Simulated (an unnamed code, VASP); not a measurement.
# Al2O3 in VASP and in the unnamed code

INCAR

```
PREC = Accurate
ENCUT = 600
EDIFF = 1E-6
ISMEAR = 0
SIGMA = 0.01
LREAL = F
LASPH = T
NELM = 120
ALGO = Normal
ISIF = 2
LWAVE = F
LCHARG = T
GGA = B5
ALDAX = 1.0
AGGAX = 1.0
AGGAC = 1.0
ALDAC = 0.0
LELF = T
LVHAR = T
NBANDS = 20
GGA_COMPAT = F
```

Contents of KPOINTS:

```
regular mesh
0
Gamma
  8 8 8
```

Contents of POSCAR:

```
Al2O3
1.0
    1.5008432500      0.8665122500      5.7667137800
   -1.5008432500      0.8665122500      5.7667137800
    0.0000000000     -1.7330245100      5.7667137800
Al O
2 3
Direct
    0.8070612800      0.8070612800      0.8070612800
    0.3067396100      0.3067396100      0.3067396100
    0.9718274100      0.9718274100      0.9718274100
    0.4178758700      0.4178758700      0.4178758700
    0.1934948100      0.1934948100      0.1934948100
```

Input for the unnamed code:

```yaml
crystal:
  lattice:
    - [1.50084325, 0.86651225, 5.76671378]
    - [-1.50084325, 0.86651225, 5.76671378]
    - [0.0, -1.73302451, 5.76671378]
  atoms:
    - { symbol: Al, position: [0.80706128, 0.80706128, 0.80706128] }
    - { symbol: Al, position: [0.30673961000000005, 0.30673961, 0.30673961] }
    - { symbol: O, position: [0.9718274099999998, 0.9718274099999998, 0.9718274099999998] }
    - { symbol: O, position: [0.41787587, 0.41787587, 0.41787587] }
    - { symbol: O, position: [0.19349481, 0.19349481, 0.19349480999999996] }
kpoints:
  mp_grid:
    grid: [8, 8, 8]
hamiltonian:
  xc: blyp
  pseudopotentials:
    kind: paw
scf:
  occupations:
    method: fixed
output:
  eigenvalues: true
```

Alike in both runs: task single point; functional BLYP; k mesh 8 × 8 × 8; no spin polarisation.

|  | VASP | unnamed code |
| --- | --- | --- |
| version | VASP 6.6.1 | unnamed code |
| potentials or method | VASP PAW PBE potentials, release 64 (Al, O), cutoff 600 eV | plane waves, PAW |
| occupations | gaussian, width 0.01 eV | fixed |
| valence electrons in the cell | 24 | 24 |

```tsv
	VASP	unnamed code	unnamed code less VASP
gap on the k mesh at the Fermi level (eV)	4.58	4.58	0.000
```

VASP's potentials were made for PBE, not for BLYP.
